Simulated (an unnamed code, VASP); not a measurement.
**Two plane-wave programs on C3N**

```
C N
1.0
    -1.21283   -2.10068    0.00000
    -5.66027    3.26796    0.01082
     0.00951   -0.00549   -4.20433
C N
6 2
Cartesian
  -4.2395 2.4477 -2.4469
  -2.0158 -0.2366 -2.4524
  -4.2366 2.4460 -3.8496
  -2.0128 -0.2383 -3.8550
  -1.4148 0.8168 -0.3430
  -4.8513 1.4005 -0.3376
  -1.4107 0.8145 -1.7475
  -4.8472 1.3981 -1.7421
```

Alike in both runs: functional PBE; dispersion D3(BJ); k mesh 8 × 4 × 4; occupations gaussian, width 0.02 eV; no spin polarisation.

The unnamed code relaxed the structure, and its values are those at the end. VASP's run is a single point on that final structure, the one shown.

|  | VASP | unnamed code |
| --- | --- | --- |
| version | VASP 6.6.1 | unnamed code |
| potentials or method | VASP PAW PBE potentials, release 64 (C, N), cutoff 520 eV | scalar-relativistic, plane waves, PAW |
| valence electrons in the cell | 34 | 34 |

VASP gave:

- gap on the k mesh at the Fermi level (eV): none
- pressure (GPa): 0.5

Q: Which values does the unnamed code return?

A: gap on the k mesh at the Fermi level (eV): none; pressure (GPa): 0.0.

A gap of «none» marks a metal or a gap that the smearing closes. The unnamed code's warnings: dispersion switch in reach.

The k mesh is coarse, so the values compare programs but aren't converged.

Cost of the runs:

- unnamed code: 137 s of wall time on 1 thread of an Intel Xeon 6975P-C (Granite Rapids), started by `dft run input.yaml --threads 1 --pin off --max-ram 2560MiB --backend cpu --events-out ev --progress --plain --runs-dir out`.

Each run was timed once on a shared host, so it is rough. The unnamed code's time covers its whole relaxation, of 32 steps. The unnamed code was a development build. These times show the scale of the cost.
